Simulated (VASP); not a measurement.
Runs of VASP 6.6.1 on Pt. The structure is that of space group P6_3/mmc (No. 194), or close to it. The cells are those of the table. This isn't the form of Pt at room conditions, which is fcc.

| cell | k mesh | gap on the mesh (eV) | pressure (GPa) |
| --- | --- | --- | --- |
| a = 2.625, b = 2.625, c = 4.548 Å, angles 90.0, 90.0, 120.0°, 2 atoms | 15 × 15 × 8 | none | 49.5 |
| a = 2.845, b = 2.845, c = 4.928 Å, angles 90.0, 90.0, 120.0°, 2 atoms | 15 × 15 × 8 | none | (a) |
| a = 2.811, b = 2.811, c = 4.869 Å, angles 90.0, 90.0, 120.0°, 2 atoms | 15 × 15 × 8 | none | -16.1 |
| a = 2.702, b = 2.702, c = 4.681 Å, angles 90.0, 90.0, 120.0°, 2 atoms | 15 × 15 × 8 | none | (b) |
| a = 2.664, b = 2.664, c = 4.615 Å, angles 90.0, 90.0, 120.0°, 2 atoms | 15 × 15 × 8 | none | 29.0 |
| a = 2.739, b = 2.739, c = 4.746 Å, angles 90.0, 90.0, 120.0°, 2 atoms | 22 × 22 × 11 | none | 0.7 |
| a = 2.739, b = 2.739, c = 4.746 Å, angles 90.0, 90.0, 120.0°, 2 atoms | 13 × 13 × 7 | none | 0.7 |
| a = 2.739, b = 2.739, c = 4.746 Å, angles 90.0, 90.0, 120.0°, 2 atoms | 15 × 15 × 8 | none | 0.7 |
| a = 2.775, b = 2.775, c = 4.808 Å, angles 90.0, 90.0, 120.0°, 2 atoms | 15 × 15 × 8 | none | -8.8 |

Alike in all rows: task single point; level r2SCAN; potentials or basis VASP PAW PBE potentials, release 64 (Pt); no spin polarisation; cutoff (eV) 520; smearing fermi-dirac 0.1 eV.

Task: Estimate the missing entries.

Result: (a) -21.6; (b) 13.1.

Caveats: the PAW data sets were made with another functional, which shifts forces and pressure a little; spin-orbit coupling is left out, which moves the levels of the heavy elements; the cell stands under tension (at least some runs); the cell stands under pressure (at least some runs); the stress differs along the axes, from 45 to 52 GPa (at least some runs).

A k mesh can miss the band edges, and the runs leave out spin-orbit coupling on Pt.

A gap of «none» marks levels without a gap at the run's occupations.

Cost: 9 timed runs behind this (r2SCAN single point; inputs of 2 atoms) took 1.9 to 4.8 min of wall time each (median 2.6 min), on one MPI rank of Intel Xeon Platinum 8559C (Emerald Rapids). Launch command: `mpirun -np 1 vasp_std > vasp.out`. The hosts were shared with other jobs.
